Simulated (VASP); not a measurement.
# ZnO in VASP: notebook, part 2 of 3

VASP 6.6.1.

### 3 Single point, PBE+D3(BJ)

This run uses another cell than the first one.

File INCAR:

```
  ALGO = Normal
  DIPOL = 0.5 0.5 0.500
  EDIFF = 1E-6
  ENCUT = 520
  GGA = PE
  GGA_COMPAT = False
  IDIPOL = 3
  ISIF = 2
  ISMEAR = 0
  IVDW = 12
  LASPH = True
  LCHARG = True
  LDIPOL = True
  LELF = True
  LREAL = False
  LVACPOTAV = True
  LVHAR = True
  LWAVE = False
  NBANDS = 16
  NELM = 120
  NELMDL = -8
  PREC = Accurate
  SIGMA = 0.02
```

File KPOINTS:

```
k-points
0
Gamma
  9 9 1
```

File POSCAR:

```
ZnO
1.0
    3.4030000000      0.0000000000      0.0000000000
   -1.7015000000      2.9470844491      0.0000000000
    0.0000000000      0.0000000000     28.0000000000
Zn O
1 1
Direct
    0.3333333333      0.6666666667      0.5178571429
    0.6666666667      0.3333333333      0.4821428571
```

Potentials or basis: VASP PAW PBE potentials, release 64 (Zn, O).

On the command line:

```sh
> cat potpaw_PBE.64/Zn/POTCAR potpaw_PBE.64/O/POTCAR > POTCAR
> mpirun -np 1 vasp_std > vasp.out
```

Wall time 2.2 min (1 thread of Intel Xeon 8481C, shared host); peak memory 0.41 GiB.

It converged, with:

```
Free energy                : -6.6002 eV
Largest force              : 3.918 eV/Å
Band gap on the k mesh     : 0.58 eV
Dispersion energy per atom : -0.074 eV
```

Forces in eV/Å, atoms in the order of the input:
```
Zn   0.000  0.000 -3.918
O    0.000  0.000  3.918
```

Levels at points of the mesh, in eV from the valence-band top:
```csv
k point,band 6,band 7,band 8,band 9,band 10,band 11,band 12,band 13
"(0.00, 0.00, 0.00)",-5.20,-3.00,0.00,0.00,0.58,3.33,3.92,4.77
```

Caveat: semilocal functionals underestimate gaps, and a narrow one can read as zero.

### 4 Single point, PBE+D3(BJ)

This run uses another cell than the first one.

File INCAR:

```
SYSTEM = ZnO
PREC = Accurate ; ENCUT = 520
EDIFF = 1E-6 ; ISMEAR = 0
SIGMA = 0.02 ; LREAL = .False.
LASPH = .True. ; NELM = 120
ALGO = Normal ; ISIF = 2
LWAVE = .False. ; LCHARG = .False.
LDIPOL = .True. ; IDIPOL = 3
DIPOL = 0.5 0.5 0.500 ; GGA = PE
IVDW = 12 ; NBANDS = 16
GGA_COMPAT = .False. ; NELMDL = -8
```

File KPOINTS:

```
regular mesh
0
Gamma
  9 9 1
  0 0 0
```

File POSCAR:

```
ZnO
1.0
    3.4030000000      0.0000000000      0.0000000000
   -1.7015000000      2.9470844491      0.0000000000
    0.0000000000      0.0000000000     28.0000000000
Zn O
1 1
Direct
    0.3333333333      0.6666666667      0.5101964286
    0.6666666667      0.3333333333      0.4898035714
```

Potentials or basis: VASP PAW PBE potentials, release 64 (Zn, O).

On the command line:

```sh
> cat potpaw_PBE.64/Zn/POTCAR potpaw_PBE.64/O/POTCAR > POTCAR
> mpirun -np 1 vasp_std > vasp.out
```

OUTCAR:

```text
SYSTEM = ZnO
   PREC = Accurate
   ENCUT = 520
   EDIFF = 1E-6
   ISMEAR = 0
   LREAL = .False.
   LASPH = .True.
   NELM = 120
   ISIF = 2
   GGA = PE
   IVDW = 12
   NELMDL = -8
 IVDW          = 12

 ion  position               nearest neighbor table
   1  0.333  0.667  0.510-   2 2.05   2 2.05   2 2.05
   2  0.667  0.333  0.490-   1 2.05   1 2.05   1 2.05

  LATTYP: Found a hexagonal cell.
 ALAT       =     3.4030000000
 C/A-ratio  =     8.2280340876

  Lattice vectors:

 A1 = (   3.4030000000,   0.0000000000,   0.0000000000)
 A2 = (  -1.7015000000,   2.9470844491,   0.0000000000)
 A3 = (   0.0000000000,   0.0000000000,  28.0000000000)

Analysis of symmetry for initial positions (statically):
=====================================================================
 Subroutine PRICEL returns:
 Original cell was already a primitive cell.

 Routine SETGRP: Setting up the symmetry group for a
 hexagonal supercell.

 Subroutine GETGRP returns: Found  6 space group operations
 (whereof  6 operations were pure point group operations)
 out of a pool of 24 trial point group operations.

The static configuration has the point symmetry C_3v.

Analysis of symmetry for dynamics (positions and initial velocities):
=====================================================================
 Subroutine PRICEL returns:
 Original cell was already a primitive cell.

 Routine SETGRP: Setting up the symmetry group for a
 hexagonal supercell.

 Subroutine GETGRP returns: Found  6 space group operations
 (whereof  6 operations were pure point group operations)
 out of a pool of 24 trial point group operations.

The dynamic configuration has the point symmetry C_3v.

 Subroutine INISYM returns: Found  6 space group operations
 (whereof  6 operations are pure point group operations),
 and found     1 'primitive' translations

----------------------------------------------------------------------------------------

                                     Primitive cell

  volume of cell :     280.8100

  direct lattice vectors                    reciprocal lattice vectors
     3.403000000  0.000000000  0.000000000     0.293858360  0.169659203  0.000000000
    -1.701500000  2.947084449  0.000000000     0.000000000  0.339318407  0.000000000
     0.000000000  0.000000000 28.000000000     0.000000000  0.000000000  0.035714286

  length of vectors
     3.403000000  3.403000000 28.000000000     0.339318407  0.339318407  0.035714286

  position of ions in fractional coordinates (direct lattice)
     0.333333333  0.666666667  0.510196429
     0.666666667  0.333333333  0.489803571

  ion indices of the primitive-cell ions
   primitive index   ion index
                 1           1
                 2           2

----------------------------------------------------------------------------------------

 KPOINTS: regular mesh

Automatic generation of k-mesh.
 Grid dimensions read from file:
 generate k-points for:    9    9    1

 Generating k-lattice:

  Cartesian coordinates                     Fractional coordinates (reciprocal lattice)
     0.032650929  0.018851023  0.000000000     0.111111111  0.000000000  0.000000000
[... 25 lines left out ...]
  0.222222  0.222222  0.000000      6.000000
  0.333333  0.222222  0.000000     12.000000
  0.333333  0.333333  0.000000      2.000000
   k-points           NKPTS =     12   k-points in BZ     NKDIM =     12   number of bands    NBANDS=     16
   number of dos      NEDOS =    301   number of ions     NIONS =      2
   total plane-waves  NPLWV = 164640
   dimension x,y,z NGX =    28 NGY =   28 NGZ =  210
   dimension x,y,z NGXF=    56 NGYF=   56 NGZF=  420
   ions per type =               1   1
   NGX,Y,Z   is equivalent  to a cutoff of  13.68, 13.68, 12.47 a.u.
   NGXF,Y,Z  is equivalent  to a cutoff of  27.36, 27.36, 24.94 a.u.
 SYSTEM =  ZnO
   PREC   = accura    normal or accurate (medium, high low for compatibility)
   ISTART =      0    job   : 0-new  1-cont  2-samecut
   ICHARG =      2    charge: 1-file 2-atom 10-const
   ISPIN  =      1    spin polarized calculation?
   LNONCOLLINEAR =      F non collinear calculations
   LSORBIT =      F    spin-orbit coupling
   LASPH  =      T    aspherical Exc in radial PAW
   ENCUT  =  520.0 eV  38.22 Ry    6.18 a.u.   6.33  6.33 52.06*2*pi/ulx,y,z
   NELM   =    120;   NELMIN=  2; NELMDL= -8     # of ELM steps
   EDIFF  = 0.1E-05   stopping-criterion for ELM
   LREAL  =      F    real-space projection
   EDIFFG = 0.1E-04   stopping-criterion for IOM
   NSW    =      0    number of steps for IOM
   IBRION =     -1    ionic relax: 0-MD 1-quasi-New 2-CG
   NFREE  =      0    steps in history (QN), initial steepest desc. (CG)
   ISIF   =      2    stress and relaxation
   ISYM   =      2    0-nonsym 1-usesym 2-fastsym
   POTIM  = 0.5000    time-step for ionic-motion
   TEBEG  =    0.0;   TEEND  =   0.0 temperature during run
   PSTRESS=    0.0 pullay stress
   NELECT =      18.0000    total number of electrons
   NUPDOWN=      -1.0000    fix difference up-down
   EMIN   =  10.00;   EMAX   =-10.00  energy-range for DOS
   EFERMI =   0.00;   METHOD = LEGACY
   ISMEAR =     0;   SIGMA  =   0.02  broadening in eV -4-tet -1-fermi 0-gaus
   EFERMI_NEDOS =   21; number of points for ismear=-14 and -15
   IALGO  =     38    algorithm
   IMIX   =      4    mixing-type and parameters
     AMIX     =   0.40;   BMIX     =  1.00
     AMIX_MAG =   1.60;   BMIX_MAG =  1.00
  volume/ion in A,a.u.               =     140.40       947.50
  Fermi-wavevector in a.u.,A,eV,Ry     =   0.655181  1.238113  5.840471  0.429263
  Thomas-Fermi vector in A             =   1.725976
   LORBIT       =      0    0 simple, 1 ext, 2 COOP (PROOUT), +10 PAW based schemes
   GGA     = PE    functional components
   LHFCALC =     F    Hartree Fock is set to
   AEXX    =    0.0000 exact exchange contribution
   IVDW    =    12    specifies the selected vdW correction
   LEPSILON=     F    determine dielectric tensor
   LRPA    =     F    only Hartree local field effects (RPA)
 non-spin polarized calculation
 Gauss-broadening in eV      SIGMA  =   0.02
  energy-cutoff  :      520.00
  volume of cell :      280.81
 maximum number of plane-waves:      7603
 NGX is ok and might be reduce to    28
   NGX = 13   NGY = 13   NGZ =105

 dipolmoment           0.000000      0.000000      0.000000 electrons x Angstroem

 number of electron      17.9999997 magnetization

 dipolmoment           0.000000      0.000000     -0.173196 electrons x Angstroem

 Free energy of the ion-electron system (eV)
  ---------------------------------------------------
  ext. energy  EPLUGINS =         0.00000000
  ---------------------------------------------------
  free energy    TOTEN  =        -7.78893984 eV

  energy without entropy =       -7.78893984  energy(sigma->0) =       -7.78893984

 E-fermi :  -5.1658     XC(G=0):  -1.4734

 val. band max:       -5.3178041237   @ k =   0.0000   0.0000   0.0000
 cond. band min:      -3.9629940349   @ k =   0.0000   0.0000   0.0000
 fundamental gap:      1.3548100888
 Fermi energy:        -5.1657514681

 k-point     1 :       0.0000    0.0000    0.0000
  band No.  band energies     occupation
      1     -21.6028      2.00000
      2     -10.6160      2.00000
      3     -10.6160      2.00000
      4     -10.2329      2.00000
      5      -9.9973      2.00000
      6      -9.9973      2.00000
[... 205 lines left out ...]
      3     -10.2266      2.00000
      4     -10.1849      2.00000
      5      -9.9182      2.00000
      6      -9.5976      2.00000
[... 8 lines left out ...]
     15       4.7445      0.00000
     16       4.8464      0.00000

------------------------ aborting loop because EDIFF is reached ----------------------------------------

 vacuum level on the upper side and lower side of the slab       (xc-potential included)        -1.541         1.524

 Edisp (eV)   -0.14929

 E8    (eV) :    -0.0603

  FORCE on cell =-STRESS in cart. coord.  units (eV):
  Direction    XX          YY          ZZ          XY          YZ          ZX
  --------------------------------------------------------------------------------------
  -------------------------------------------------------------------------------------
  Total      -3.41399    -3.41399    -1.27767    -0.00000     0.00000    -0.00000
  in kB     -19.47872   -19.47872    -7.28980    -0.00000     0.00000    -0.00000
  external pressure =      -15.42 kB  Pullay stress =        0.00 kB

 VOLUME and BASIS-vectors are now :
 -----------------------------------------------------------------------------
  energy-cutoff  :      520.00
  volume of cell :      280.81
      direct lattice vectors                 reciprocal lattice vectors
     3.403000000  0.000000000  0.000000000     0.293858360  0.169659203  0.000000000
    -1.701500000  2.947084449  0.000000000     0.000000000  0.339318407  0.000000000
     0.000000000  0.000000000 28.000000000     0.000000000  0.000000000  0.035714286

 POSITION                                       TOTAL-FORCE (eV/Angst)
 -----------------------------------------------------------------------------------
     -0.00000      1.96472     14.28550        -0.000000     -0.000000     -2.216624
      1.70150      0.98236     13.71450         0.000000      0.000000      2.216624
 -----------------------------------------------------------------------------------
    total drift:                               -0.000002      0.000001     -0.002277

  FREE ENERGIE OF THE ION-ELECTRON SYSTEM (eV)
  ---------------------------------------------------
  free  energy   TOTEN  =        -7.9382271343 eV

  energy  without entropy=       -7.9382271343  energy(sigma->0) =       -7.93822713

 vacuum level on the upper side and lower side of the slab        -1.011         2.114
```

OSZICAR:

```text
N       E                     dE             d eps       ncg     rms          rms(c)
DAV:   1     0.112994709521E+03    0.11299E+03   -0.64130E+03   384   0.802E+02
DAV:   2     0.734642946541E+01   -0.10565E+03   -0.95790E+02   552   0.184E+02
DAV:   3    -0.974233173893E+01   -0.17089E+02   -0.16967E+02   384   0.782E+01
[... 19 lines left out ...]
DAV:  23    -0.778893012754E+01   -0.11897E-04   -0.46668E-07   384   0.622E-03    0.117E-03
DAV:  24    -0.778893620768E+01   -0.60801E-05   -0.28536E-07   328   0.452E-03    0.406E-04
DAV:  25    -0.778893861465E+01   -0.24070E-05   -0.10260E-07   392   0.207E-03    0.465E-04
DAV:  26    -0.778893964764E+01   -0.10330E-05   -0.34917E-08   320   0.129E-03    0.266E-04
DAV:  27    -0.778893983968E+01   -0.19204E-06   -0.78532E-09   400   0.512E-04
   1 F= -.79382271E+01 E0= -.79382271E+01  d E =-.220160E-28
```

stdout:

```text
POSCAR found type information on POSCAR ZnO
 POSCAR found :  2 types and       2 ions
 scaLAPACK will be used
 LDA part: xc-table for (Slater+PW92), standard interpolation
 POSCAR, INCAR and KPOINTS ok, starting setup
 FFT: planning ... GRIDC
 FFT: planning ... GRID_SOFT
 FFT: planning ... GRID
 WAVECAR not read
 entering main loop
```

Run time: 1.8 min. Hardware: 1 thread of Intel Xeon 8481C, shared host; peak memory 0.41 GiB.

What came out:

```yaml
Free_energy: -7.9382 eV
Largest_force: 2.217 eV/Å
Band_gap_on_the_k_mesh: 1.35 eV
Dispersion_energy_per_atom: -0.075 eV
```

Forces on the atoms (eV/Å):
```
Zn   0.000  0.000 -2.217
O    0.000  0.000  2.217
```

### 5 Single point, PBE+D3(BJ)

This run uses another cell than the first one.

File INCAR:

```
PREC = Accurate
ENCUT = 520
EDIFF = 1E-6
ISMEAR = 0
SIGMA = 0.02
LREAL = False
LASPH = True
NELM = 120
ALGO = Normal
ISIF = 2
LWAVE = False
LCHARG = False
LDIPOL = True
IDIPOL = 3
DIPOL = 0.5 0.5 0.500
GGA = PE
IVDW = 12
NBANDS = 16
GGA_COMPAT = False
NELMDL = -8
```

File KPOINTS:

```
Automatic mesh
0
Gamma
  9 9 1
```

File POSCAR:

```
ZnO
1.0
    3.3610000000      0.0000000000      0.0000000000
   -1.6805000000      2.9107113821      0.0000000000
    0.0000000000      0.0000000000     28.0000000000
Zn O
1 1
Direct
    0.3333333333      0.6666666667      0.5101964286
    0.6666666667      0.3333333333      0.4898035714
```

On the command line:

```sh
> cat potpaw_PBE.64/Zn/POTCAR potpaw_PBE.64/O/POTCAR > POTCAR
> mpirun -np 1 vasp_std > vasp.out
```

Wall time 99 s (1 thread of Intel Xeon 8481C, shared host); peak memory 0.41 GiB.

It converged, with:

```
Free energy                : -8.0150 eV
Largest force              : 2.171 eV/Å
Band gap on the k mesh     : 1.34 eV
Dispersion energy per atom : -0.077 eV
```

Forces in eV/Å, atoms in the order of the input:
```
Zn   0.000  0.000 -2.171
O    0.000  0.000  2.171
```

Levels at points of the mesh, in eV from the valence-band top:
| k point | band 7 | band 8 | band 9 | band 10 | band 11 | band 12 |
| --- | --- | --- | --- | --- | --- | --- |
| (0.00, 0.00, 0.00) | -2.26 | 0.00 | 0.00 | 1.34 | 3.98 | 4.53 |

(Continued in part 3 of 3.)
